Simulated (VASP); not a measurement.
# B2AsN (P-4m2) in VASP: a series of runs

The runs below take B2AsN through single point, with PBE, r2SCAN.

Program: VASP 6.6.1. These are calculated values, not measurements. Logs are shortened: lines on timing, memory, paths and dates and some standing lists are left out, and cuts for length are marked.

**1. The cell of the first run**

The structure is tetragonal, space group P-4m2 (No. 115). The conventional cell has a = 2.989 Å, b = 2.989 Å, c = 4.274 Å, α = 90.00°, β = 90.00°, γ = 90.00°. N (site symmetry -4m2) has 4 B at 1.72 Å within 2.3 Å. Within 2.3 Å of B (site symmetry 2mm) lie 2 N at 1.72 Å and 2 As at 1.97 Å. As (site symmetry -4m2) has 4 B at 1.97 Å within 2.6 Å.

**2. Single point, PBE**

Input file INCAR:

```
SYSTEM = B2AsN
ALGO = Normal
EDIFF = 1E-6
ENCUT = 600
GGA = PE
GGA_COMPAT = .False.
ISIF = 2
ISMEAR = -1
LASPH = .True.
LCHARG = .False.
LREAL = .False.
LWAVE = .False.
NBANDS = 16
NELM = 120
PREC = Accurate
SIGMA = 0.02
```

Input file KPOINTS:

```
k-points
0
Gamma
  6 6 4
  0 0 0
```

Input file POSCAR:

```
B2AsN
1.0
    2.9886495554      0.0000000000      0.0000000000
    0.0000000000      2.9886495554      0.0000000000
    0.0000000000      0.0000000000      4.2744726611
N B As
1 2 1
Direct
    0.0000000000      0.0000000000      0.0000000000
    0.0000000000      0.5000000000      0.8013540284
    0.5000000000      0.0000000000      0.1986459716
    0.5000000000      0.5000000000      0.5000000000
```

Potentials or basis: VASP PAW PBE potentials, release 64 (N, B, As).

The run is started by

```sh
cat potpaw_PBE.64/N/POTCAR potpaw_PBE.64/B/POTCAR potpaw_PBE.64/As/POTCAR > POTCAR
mpirun -np 1 vasp_std > vasp.out
```

OUTCAR:

```text
SYSTEM = B2AsN
   EDIFF = 1E-6
   ENCUT = 600
   GGA = PE
   ISIF = 2
   ISMEAR = -1
   LASPH = .True.
   LREAL = .False.
   NELM = 120
   PREC = Accurate

 ion  position               nearest neighbor table
   1  0.000  0.000  0.000-   2 1.72   3 1.72   2 1.72   3 1.72
   2  0.000  0.500  0.801-   1 1.72   1 1.72   4 1.97   4 1.97
   3  0.500  0.000  0.199-   1 1.72   1 1.72   4 1.97   4 1.97
   4  0.500  0.500  0.500-   2 1.97   3 1.97   3 1.97   2 1.97

  LATTYP: Found a simple tetragonal cell.
 ALAT       =     2.9886495554
 C/A-ratio  =     1.4302354899

  Lattice vectors:

 A1 = (   2.9886495554,   0.0000000000,   0.0000000000)
 A2 = (   0.0000000000,   2.9886495554,   0.0000000000)
 A3 = (   0.0000000000,   0.0000000000,   4.2744726611)

Analysis of symmetry for initial positions (statically):
=====================================================================
 Subroutine PRICEL returns:
 Original cell was already a primitive cell.

 Routine SETGRP: Setting up the symmetry group for a
 simple tetragonal supercell.

 Subroutine GETGRP returns: Found  8 space group operations
 (whereof  8 operations were pure point group operations)
 out of a pool of 16 trial point group operations.

The static configuration has the point symmetry D_2d.

Analysis of symmetry for dynamics (positions and initial velocities):
=====================================================================
 Subroutine PRICEL returns:
 Original cell was already a primitive cell.

 Routine SETGRP: Setting up the symmetry group for a
 simple tetragonal supercell.

 Subroutine GETGRP returns: Found  8 space group operations
 (whereof  8 operations were pure point group operations)
 out of a pool of 16 trial point group operations.

The dynamic configuration has the point symmetry D_2d.

 Subroutine INISYM returns: Found  8 space group operations
 (whereof  8 operations are pure point group operations),
 and found     1 'primitive' translations

----------------------------------------------------------------------------------------

                                     Primitive cell

  volume of cell :      38.1797

  direct lattice vectors                    reciprocal lattice vectors
     2.988649555  0.000000000  0.000000000     0.334599284  0.000000000  0.000000000
     0.000000000  2.988649555  0.000000000     0.000000000  0.334599284  0.000000000
     0.000000000  0.000000000  4.274472661     0.000000000  0.000000000  0.233946987

  length of vectors
     2.988649555  2.988649555  4.274472661     0.334599284  0.334599284  0.233946987

  position of ions in fractional coordinates (direct lattice)
     0.000000000  0.000000000  0.000000000
     0.000000000  0.500000000  0.801354028
     0.500000000  0.000000000  0.198645972
     0.500000000  0.500000000  0.500000000

  ion indices of the primitive-cell ions
   primitive index   ion index
                 1           1
                 2           2
                 3           3
                 4           4

----------------------------------------------------------------------------------------

 KPOINTS: k-points

Automatic generation of k-mesh.
 Grid dimensions read from file:
 generate k-points for:    6    6    4

 Generating k-lattice:

  Cartesian coordinates                     Fractional coordinates (reciprocal lattice)
     0.055766547  0.000000000  0.000000000     0.166666667  0.000000000  0.000000000
     0.000000000  0.055766547  0.000000000     0.000000000  0.166666667  0.000000000
     0.000000000  0.000000000  0.058486747     0.000000000  0.000000000  0.250000000

  Length of vectors
     0.055766547  0.055766547  0.058486747

  Shift w.r.t. Gamma in fractional coordinates (k-lattice)
     0.000000000  0.000000000  0.000000000

 Subroutine IBZKPT returns following result:
 ===========================================

 Found     30 irreducible k-points:

 Following reciprocal coordinates:
            Coordinates               Weight
  0.000000  0.000000  0.000000      1.000000
  0.166667  0.000000  0.000000      4.000000
  0.333333  0.000000  0.000000      4.000000
  0.500000  0.000000  0.000000      2.000000
  0.166667  0.166667  0.000000      4.000000
  0.333333  0.166667  0.000000      8.000000
[... 16 lines left out ...]
  0.333333  0.000000  0.500000      4.000000
  0.500000  0.000000  0.500000      2.000000
 [... further k-points ...]
   k-points           NKPTS =     30   k-points in BZ     NKDIM =     30   number of bands    NBANDS=     16
   number of dos      NEDOS =    301   number of ions     NIONS =      4
   total plane-waves  NPLWV =  20736
   dimension x,y,z NGX =    24 NGY =   24 NGZ =   36
   dimension x,y,z NGXF=    48 NGYF=   48 NGZF=   72
   ions per type =               1   2   1
   NGX,Y,Z   is equivalent  to a cutoff of  13.35, 13.35, 14.00 a.u.
   NGXF,Y,Z  is equivalent  to a cutoff of  26.70, 26.70, 28.00 a.u.
 SYSTEM =  B2AsN
[... 118 lines left out ...]
      5       0.6286      2.00000
      6       4.9573      2.00000
[... 8 lines left out ...]
     15      18.3922      0.00000
     16      18.9388      0.00000

 k-point     6 :       0.3333    0.1667    0.0000
  band No.  band energies     occupation
      1      -9.8564      2.00000
      2      -5.6380      2.00000
      3      -1.2245      2.00000
      4       0.0363      2.00000
      5       1.1740      2.00000
      6       2.5268      2.00000
[... 8 lines left out ...]
     15      16.2602      0.00000
     16      18.1648      0.00000

 k-point     7 :       0.5000    0.1667    0.0000
  band No.  band energies     occupation
      1      -9.3342      2.00000
      2      -5.9430      2.00000
      3      -0.5532      2.00000
      4      -0.1095      2.00000
      5       1.3703      2.00000
      6       1.9073      2.00000
[... 8 lines left out ...]
     15      16.6777      0.00000
     16      18.6886      0.00000

 k-point     8 :       0.3333    0.3333    0.0000
  band No.  band energies     occupation
      1      -9.2521      2.00000
      2      -5.0249      2.00000
      3      -1.5643      2.00000
      4       0.3389      2.00000
      5       0.7991      2.00000
      6       1.8509      2.00000
[... 8 lines left out ...]
     15      17.2887      0.00000
     16      20.2012      0.00000

 k-point     9 :       0.5000    0.3333    0.0000
  band No.  band energies     occupation
      1      -8.8603      2.00000
      2      -4.8001      2.00000
      3      -1.4241      2.00000
      4      -0.6639      2.00000
      5       1.3616      2.00000
      6       2.1017      2.00000
[... 8 lines left out ...]
     15      17.5608      0.00000
     16      21.0665      0.00000
[... 172 lines left out ...]
 k-point    19 :       0.5000    0.3333    0.2500
  band No.  band energies     occupation
      1      -8.8100      2.00000
      2      -4.4780      2.00000
      3      -1.3580      2.00000
      4      -1.1977      2.00000
      5       0.4491      2.00000
      6       1.6970      2.00000
[... 8 lines left out ...]
     15      17.1910      0.00000
     16      19.8727      0.00000

 k-point    20 :       0.5000    0.5000    0.2500
  band No.  band energies     occupation
      1      -8.5404      2.00000
      2      -3.2715      2.00000
      3      -1.8081      2.00000
      4      -1.8081      2.00000
      5       1.2534      2.00000
      6       1.5692      2.00000
[... 8 lines left out ...]
     15      17.5107      0.00000
     16      20.5183      0.00000

 k-point    21 :       0.0000    0.0000    0.5000
  band No.  band energies     occupation
      1     -10.5440      2.00000
      2      -7.9115      2.00000
      3       1.5951      2.00000
      4       1.8537      2.00000
      5       1.8537      2.00000
      6       3.1977      2.00000
[... 8 lines left out ...]
     15      17.7040      0.00000
     16      18.1297      0.00000

 k-point    22 :       0.1667    0.0000    0.5000
  band No.  band energies     occupation
      1     -10.3069      2.00000
      2      -7.5229      2.00000
      3      -0.3223      2.00000
      4       2.0138      2.00000
      5       2.0157      2.00000
      6       3.1178      2.00000
[... 8 lines left out ...]
     15      16.8953      0.00000
     16      17.3982      0.00000

 k-point    23 :       0.3333    0.0000    0.5000
  band No.  band energies     occupation
      1      -9.7332      2.00000
      2      -6.4385      2.00000
      3      -2.3889      2.00000
      4      -0.6634      2.00000
      5       2.3730      2.00000
      6       4.0482      2.00000
[... 8 lines left out ...]
     15      16.2708      0.00000
     16      19.4464      0.00000

 k-point    24 :       0.5000    0.0000    0.5000
  band No.  band energies     occupation
      1      -9.3658      2.00000
      2      -5.4621      2.00000
      3      -3.2479      2.00000
      4      -2.3945      2.00000
      5       2.5730      2.00000
      6       4.5616      2.00000
[... 8 lines left out ...]
     15      17.1585      0.00000
     16      19.7546      0.00000

 [... further k-points ...]
[... 5 lines left out ...]
  --------------------------------------------------------------------------------------
  -------------------------------------------------------------------------------------
  Total        0.7507680      0.7507680      0.9976392      0.0000000      0.0000000      0.0000000
  in kB       31.5053155     31.5053155     41.8650431      0.0000000      0.0000000      0.0000000
  external PRESSURE =      34.9585580 kB  Pullay stress =       0.0000000 kB

 VOLUME and BASIS-vectors are now :
 -----------------------------------------------------------------------------
  energy-cutoff  :      600.00
  volume of cell :       38.18
      direct lattice vectors                 reciprocal lattice vectors
     2.988649555  0.000000000  0.000000000     0.334599284  0.000000000  0.000000000
     0.000000000  2.988649555  0.000000000     0.000000000  0.334599284  0.000000000
     0.000000000  0.000000000  4.274472661     0.000000000  0.000000000  0.233946987

 POSITION                                       TOTAL-FORCE (eV/Angst)
 -----------------------------------------------------------------------------------
      0.00000      0.00000      0.00000         0.000000     -0.000000      0.000000
      0.00000      1.49432      3.42537        -0.000000     -0.000000      0.384146
      1.49432      0.00000      0.84911        -0.000000     -0.000000     -0.384146
      1.49432      1.49432      2.13724        -0.000000      0.000000      0.000000
 -----------------------------------------------------------------------------------
    total drift:                                0.000000      0.000000      0.000000

  FREE ENERGIE OF THE ION-ELECTRON SYSTEM (eV)
  ---------------------------------------------------
  free  energy   TOTEN  =       -25.9487855426 eV

  energy  without entropy=      -25.9482727003  energy(sigma->0) =      -25.94852912
```

Run time: 28 s. Hardware: 1 thread of Intel Xeon 8481C, shared host; peak memory 0.17 GiB.

What came out:

| Property | Result |
| --- | --- |
| Free energy | -25.9488 eV |
| Pressure | 3.5 GPa |
| Largest force | 0.384 eV/Å |
| Band gap on the k mesh | zero (filled and empty bands touch) |

Forces on the atoms (eV/Å):
```
N    0.000  0.000  0.000
B    0.000  0.000  0.384
B    0.000  0.000 -0.384
As   0.000  0.000  0.000
```

Stress tensor (GPa, compression positive):
```
3.15 0.00 0.00
0.00 3.15 0.00
0.00 0.00 4.19
```

Caveat: the k points lie up to 0.37 Å⁻¹ apart; semilocal functionals underestimate gaps, and a narrow one can read as zero.

**3. Single point, PBE, non-collinear spin, zero start, spin-orbit coupling**

Input file INCAR:

```
SYSTEM = B2AsN
  PREC = Accurate
  ENCUT = 600
  EDIFF = 1E-6
  ISMEAR = -1
  SIGMA = 0.02
  LREAL = .False.
  LASPH = .True.
  NELM = 200
  ALGO = Normal
  ISIF = 2
  LWAVE = .False.
  LCHARG = .False.
  MAGMOM = 0 0 0 0 0 0 0 0 0 0 0 0
  LORBIT = 11
  LSORBIT = .True.
  GGA_COMPAT = .False.
  LORBMOM = .True.
  GGA = PE
  NBANDS = 30
```

Input file KPOINTS:

```
regular mesh
0
Gamma
  6 6 4
  0 0 0
```

Input file POSCAR:

```
B2AsN
1.0
    2.9886495489      0.0000000000      0.0000000000
    0.0000000000      2.9886495489      0.0000000000
    0.0000000000      0.0000000000      4.2744726806
N B As
1 2 1
Direct
    0.0000000000      0.0000000000      0.0000000000
    0.0000000000      0.5000000000      0.8013540275
    0.5000000000      0.0000000000      0.1986459725
    0.5000000000      0.5000000000      0.5000000000
```

Potentials or basis: VASP PAW PBE potentials, release 64 (N, B, As).

The run is started by

```sh
cat potpaw_PBE.64/N/POTCAR potpaw_PBE.64/B/POTCAR potpaw_PBE.64/As/POTCAR > POTCAR
mpirun -np 1 vasp_ncl > vasp.out
```

It took 80 s on 1 thread of Intel Xeon (Emerald Rapids), shared host; peak memory 0.28 GiB.

Results (log left out):

```yaml
Free_energy: -25.9601 eV
Pressure: 3.5 GPa
Largest_force: 0.390 eV/Å
Net_moment: 0.00 μB per cell
Valence_electrons_inside_the_program's_atomic_spheres: N 3.68; B 1.83; As 3.16
```

Forces in eV/Å, atoms in the order of the input:
```
N    0.000  0.000  0.000
B    0.000  0.000  0.390
B    0.000  0.000 -0.390
As   0.000  0.000  0.000
```

Stress tensor (GPa, compression positive):
```
3.14 0.00 0.00
0.00 3.14 0.00
0.00 0.00 4.17
```

Moments on the atoms (μB; x, y, z):
```
N   0.00 0.00 0.00
B   0.00 0.00 0.00
B   0.00 0.00 0.00
As  0.00 0.00 0.00
```

Caveat: the k points lie up to 0.37 Å⁻¹ apart.

**4. Single point, r2SCAN**

Input file POSCAR:

```
B2AsN
1.0
    2.9886495554      0.0000000000      0.0000000000
    0.0000000000      2.9886495554      0.0000000000
    0.0000000000      0.0000000000      4.2744726611
N B As
1 2 1
Direct
    0.0000000000      0.0000000000      0.0000000000
    0.0000000000      0.5000000000      0.8013540284
    0.5000000000      0.0000000000      0.1986459716
    0.5000000000      0.5000000000      0.5000000000
```

Input file INCAR.step1:

```
PREC = Accurate
ENCUT = 660
ISMEAR = -1
SIGMA = 0.02
LREAL = False
LASPH = True
NELM = 120
NBANDS = 16
GGA = PE
ALGO = Normal
EDIFF = 1E-5
LWAVE = True
LCHARG = False
GGA_COMPAT = False
```

Input file INCAR.step2:

```
PREC = Accurate
ENCUT = 660
EDIFF = 1E-6
ISMEAR = -1
SIGMA = 0.02
LREAL = False
LASPH = True
NELM = 120
ALGO = Normal
ISIF = 2
LWAVE = False
LCHARG = True
METAGGA = R2SCAN
LMIXTAU = True
LELF = True
LVHAR = True
NBANDS = 16
ISTART = 1
GGA_COMPAT = False
```

Input file KPOINTS:

```
Automatic mesh
0
Gamma
  6 6 4
```

The run is started by

```sh
cat potpaw_PBE.64/N/POTCAR potpaw_PBE.64/B/POTCAR potpaw_PBE.64/As/POTCAR > POTCAR
cp INCAR.step1 INCAR
mpirun -np 1 vasp_std > vasp.out
cp INCAR.step2 INCAR
mpirun -np 1 vasp_std > vasp.out
```

Run time: 92 s. Hardware: 1 thread of Intel Xeon 8481C, shared host; peak memory 0.19 GiB.

Results (log left out):

```
Free energy            : -38.3825 eV
Pressure               : 0.9 GPa
Largest force          : 0.056 eV/Å
Band gap on the k mesh : 0.17 eV
```

Forces in eV/Å, atoms in the order of the input:
```
N    0.000  0.000  0.000
B    0.000  0.000  0.056
B    0.000  0.000 -0.056
As   0.000  0.000  0.000
```

Stress tensor (GPa, compression positive):
```
0.96 0.00 0.00
0.00 0.96 0.00
0.00 0.00 0.75
```

Levels at points of the mesh, in eV from the valence-band top:
```tsv
k point	band 4	band 5	band 6	band 7	band 8	band 9	band 10	band 11	band 12	band 13
(0.00, 0.00, 0.00)	-6.62	-6.62	-1.41	0.00	0.00	0.17	3.12	4.38	4.38	4.38
(0.50, 0.00, 0.00)	-8.29	-6.69	-6.43	-5.52	-0.86	3.66	4.73	5.38	7.61	8.19
(0.50, 0.50, 0.00)	-10.38	-6.42	-5.77	-5.77	-4.60	1.44	1.54	2.81	2.81	10.75
(0.00, 0.00, 0.50)	-6.22	-6.22	-4.81	-1.65	-1.65	1.24	3.05	6.08	7.01	7.01
(0.50, 0.00, 0.50)	-10.65	-5.46	-3.39	-3.00	-0.53	1.78	5.18	6.07	6.24	6.27
(0.50, 0.50, 0.50)	-9.73	-7.27	-7.27	-7.13	-6.90	4.88	5.91	5.91	7.50	7.92
```

Caveat: semilocal functionals underestimate gaps, and a narrow one can read as zero; the PAW data sets were made with another functional, which shifts forces and pressure a little.

**5. Single point, r2SCAN**

POSCAR is that of step 4.

Input file INCAR.step1:

```
SYSTEM = B2AsN
PREC     = Accurate       ! precision mode
ENCUT    = 660            ! plane-wave cutoff, eV
ISMEAR   = -1             ! smearing method
SIGMA    = 0.02           ! smearing width, eV
LREAL    = .FALSE.        ! projectors in reciprocal space
LASPH    = .TRUE.         ! aspherical terms in the spheres
NELM     = 120            ! most SCF steps
NBANDS   = 16             ! bands
GGA      = PE             ! functional
ALGO     = Normal         ! electronic algorithm
EDIFF    = 1E-5           ! SCF threshold, eV
LWAVE    = .TRUE.         ! write WAVECAR
LCHARG   = .FALSE.        ! write CHGCAR
GGA_COMPAT= .FALSE.
```

Input file INCAR.step2:

```
SYSTEM = B2AsN
PREC     = Accurate       ! precision mode
ENCUT    = 660            ! plane-wave cutoff, eV
EDIFF    = 1E-6           ! SCF threshold, eV
ISMEAR   = -1             ! smearing method
SIGMA    = 0.02           ! smearing width, eV
LREAL    = .FALSE.        ! projectors in reciprocal space
LASPH    = .TRUE.         ! aspherical terms in the spheres
NELM     = 120            ! most SCF steps
ALGO     = Normal         ! electronic algorithm
ISIF     = 2              ! what is computed and relaxed
LWAVE    = .FALSE.        ! write WAVECAR
LCHARG   = .FALSE.        ! write CHGCAR
METAGGA  = R2SCAN         ! meta-GGA
LMIXTAU  = .TRUE.       
NBANDS   = 16             ! bands
ISTART   = 1            
GGA_COMPAT= .FALSE.
```

Input file KPOINTS:

```
regular mesh
0
G
  6 6 4
  0 0 0
```

The run is started by

```sh
cat potpaw_PBE.64/N/POTCAR potpaw_PBE.64/B/POTCAR potpaw_PBE.64/As/POTCAR > POTCAR
cp INCAR.step1 INCAR
mpirun -np 1 vasp_std > vasp.out
cp INCAR.step2 INCAR
mpirun -np 1 vasp_std > vasp.out
```

Run time: 94 s. Hardware: 1 thread of Intel Xeon 8481C, shared host; peak memory 0.19 GiB.

It converged, with:

```yaml
Free_energy: -38.3825 eV
Pressure: 0.9 GPa
Largest_force: 0.056 eV/Å
Band_gap_on_the_k_mesh: 0.17 eV
```

Forces on the atoms (eV/Å):
```
N    0.000  0.000  0.000
B    0.000  0.000  0.056
B    0.000  0.000 -0.056
As   0.000  0.000  0.000
```

Stress tensor (GPa, compression positive):
```
0.96 0.00 0.00
0.00 0.96 0.00
0.00 0.00 0.75
```

Levels at points of the mesh, in eV from the valence-band top:
```csv
k point,band 5,band 6,band 7,band 8,band 9,band 10,band 11,band 12
"(0.00, 0.00, 0.00)",-6.62,-1.41,0.00,0.00,0.17,3.12,4.38,4.38
"(0.50, 0.00, 0.00)",-6.69,-6.43,-5.52,-0.86,3.66,4.73,5.38,7.61
"(0.50, 0.50, 0.00)",-6.42,-5.77,-5.77,-4.60,1.44,1.54,2.81,2.81
"(0.00, 0.00, 0.50)",-6.22,-4.81,-1.65,-1.65,1.24,3.05,6.08,7.01
"(0.50, 0.00, 0.50)",-5.46,-3.39,-3.00,-0.53,1.78,5.18,6.07,6.24
"(0.50, 0.50, 0.50)",-7.27,-7.27,-7.13,-6.90,4.88,5.91,5.91,7.50
```

Caveat: semilocal functionals underestimate gaps, and a narrow one can read as zero; the PAW data sets were made with another functional, which shifts forces and pressure a little.

**6. Summary**

| level | spin | cutoff (eV) | gap on the mesh (eV) | pressure (GPa) | largest force (eV/Å) |
| --- | --- | --- | --- | --- | --- |
| PBE | off | 600 | none | 3.5 | 0.38 |
| PBE | non-collinear, zero start, SOC | 600 | - | 3.5 | 0.39 |
| r2SCAN | off | 660 | 0.17 | 0.9 | 0.06 |

Alike in all rows: task single point; potentials or basis VASP PAW PBE potentials, release 64 (N, B, As); cell as given; k mesh 6 × 6 × 4; smearing fermi-dirac 0.02 eV.

Caveats: some runs use coarse meshes; semilocal functionals underestimate gaps, and a narrow one can read as zero (at least some runs); the PAW data sets were made with another functional, which shifts forces and pressure a little (at least some runs).

Absolute energies hang on the potentials; compare differences alone.
